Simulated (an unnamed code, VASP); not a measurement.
One calculation of ZnSe, two programs

```
Zn Se
1.0
     0.00000    2.28091    2.28091
     2.28091    0.00000    2.28091
     2.28091    2.28091    0.00000
Zn Se
1 1
Direct
  0.00000 0.00000 0.00000
  0.25000 0.25000 0.25000
```

Change from the starting cell: volume scaled by 0.55, crystal datasets.

Alike in both runs: task single point; functional LDA; k mesh 11 × 11 × 11; occupations fermi-dirac, width 0.08 eV; no spin polarisation.

|  | VASP | unnamed code |
| --- | --- | --- |
| version | VASP 6.6.1 | unnamed code |
| potentials or method | VASP PAW LDA potentials, release 64 (Zn, Se), cutoff 500 eV | all-electron PAW with datasets made for the crystal, scalar-relativistic |

```csv
,VASP,unnamed code,unnamed code less VASP
pressure (GPa),169.4,165.7,-3.68
```

LDA's correlation is that of Perdew and Zunger in VASP and of Perdew and Wang (1992) in the unnamed code. Both programs put the cell under a high pressure, so it lies far from rest at this level. The unnamed code ran all-electron here, and VASP with PAW potentials.

Noted on VASP's run: the cell as given lies far from equilibrium.

Cost of the runs:

- unnamed code: 14 s of wall time on 1 thread of an Arm Neoverse V2, started by `dft run input.yaml --threads 1 --pin off --max-ram 2048MiB --backend cpu --events-out ev --progress --plain --runs-dir out`.

Each time is that of a single run on a shared host, so it is rough. A run may also have computed things that aren't shown. The unnamed code was a development build.
